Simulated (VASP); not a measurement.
A run of VASP 6.6.1 is set up as follows.

Contents of INCAR:

```
SYSTEM = ZnSiP2
GGA = CA
ISMEAR = 0
SIGMA = 0.03
LWAVE = .FALSE.
LCHARG = .FALSE.
ISIF = 2
PREC = Accurate
LASPH = .TRUE.
LREAL = .FALSE.
ALGO = Normal
EDIFF = 1E-8
NELM = 120
GGA_COMPAT = .FALSE.
ENCUT = 720
EFERMI = MIDGAP
KPAR = 8
NBANDS = 58
```

File KPOINTS:

```
Automatic mesh
0
Gamma
  9 9 9
  0 0 0
```

The input POSCAR:

```
ZnSiP2
1.0
   -2.6867032364      2.6867032364      5.1777303255
    2.6867032364     -2.6867032364      5.1777303255
    2.6867032364      2.6867032364     -5.1777303255
Zn P Si
2 4 2
Direct
    0.7500000000      0.2500000000      0.5000000000
    0.0000000000      0.0000000000      0.0000000000
    0.1423012000      0.6250000000      0.0173012000
    0.6076988000      0.1250000000      0.9826988000
    0.8750000000      0.8576988000      0.4826988000
    0.3750000000      0.3923012000      0.5173012000
    0.2500000000      0.7500000000      0.5000000000
    0.5047800900      0.5047800900      0.0000000000
```

Potentials or basis: VASP PAW LDA potentials, release 64 (Zn, P, Si).

Command:

```sh
$ cat potpaw_LDA.64/Zn/POTCAR potpaw_LDA.64/P/POTCAR potpaw_LDA.64/Si/POTCAR > POTCAR
$ mpirun -np 8 vasp_std > vasp.out
```

(1) What does it give for the band gap on the k mesh?

(2) Estimate the pressure.

(3) Predict the largest force.

Answers

(1) 1.10 eV.

(2) -1.8 GPa.

(3) 0.729 eV/Å.

Caveat: the cell differs from its parent crystal (last atom moved by 0.05 Å along z, cell strained by -1.0% along z); an odd mesh through Γ misses points on the zone boundary, where band edges can lie.

The LDA single point behind this (8 atoms in its input) took 4.9 min (wall time) on 8 MPI ranks of AMD EPYC 9R45 (Zen 5). The host was shared with other jobs, which can slow a run.
